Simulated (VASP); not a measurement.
Write the native input for VASP 6.6.1 that does the following.

| Property | Result |
| --- | --- |
| Task | relaxation of cell and atoms |
| Functional | PBEsol |
| Potentials or basis | VASP PAW PBE potentials, release 64 (K_sv, I) |
| Cutoff | 600 eV |
| k mesh | 6 × 6 × 6 |
| Occupations | gaussian, width 0.01 eV |
| Spin | no spin polarisation |
| Target pressure | 15 GPa |
| Dipole correction | no |
| Further INCAR settings | ALGO = Normal; EDIFF = 1e-07; IBRION = 2; EDIFFG = -0.002; NSW = 100; ISIF = 3 |

The structure of KI lies in POSCAR:

```
KI
1.0
    0.0000000000      3.5024818114      3.5024818114
    3.5024818114      0.0000000000      3.5024818114
    3.5024818114      3.5024818114      0.0000000000
K I
1 1
Direct
    0.0000000000      0.0000000000      0.0000000000
    0.5000000000      0.5000000000      0.5000000000
```

One way to write it, as run:

INCAR

```
SYSTEM = KI
PREC = Accurate
ENCUT = 600
EDIFF = 1E-7
ISMEAR = 0
SIGMA = 0.01
LREAL = .False.
LASPH = .True.
NELM = 60
ALGO = Normal
ISIF = 3
LWAVE = .False.
LCHARG = .False.
GGA = PS
IBRION = 2
NSW = 100
EDIFFG = -0.002
PSTRESS = 150.0
```

KPOINTS

```
regular mesh
0
Gamma
  6 6 6
  0 0 0
```

Potentials or basis: VASP PAW PBE potentials, release 64 (K_sv, I).

The run is started by

```bash
$ cat potpaw_PBE.64/K_sv/POTCAR potpaw_PBE.64/I/POTCAR > POTCAR
$ mpirun -np 1 vasp_std > vasp.out
```

It gave:

```yaml
Relaxed_volume: 28.14 Å³/atom
Relaxed_cell: a = 4.301 Å, b = 4.301 Å, c = 4.301 Å, α = 60.00°, β = 60.00°, γ = 60.00°
Space_group_after_relaxing_to_0.1_Å: Fm-3m (No. 225)
Energy_change_on_relaxing_the_run_minimises_the_enthalpy: +462.7 meV/atom
Ionic_steps: 7
Pressure_after_relaxing: 15.0 GPa
Band_gap_on_the_k_mesh: 3.48 eV (least direct gap 4.14 eV)
```

Caveat: the cell is relaxed towards a set pressure, so the run minimises the enthalpy, not the energy; the volume moved by over 15 % at a fixed basis, so the end points are rough; the PAW data sets were made with another functional, which shifts forces and pressure a little; spin-orbit coupling is left out, which moves the levels of the heavy elements.

It took 120 s on 1 thread of AMD EPYC 7R13 Processor (Zen 3), on a shared host, peak memory 0.23 GiB.
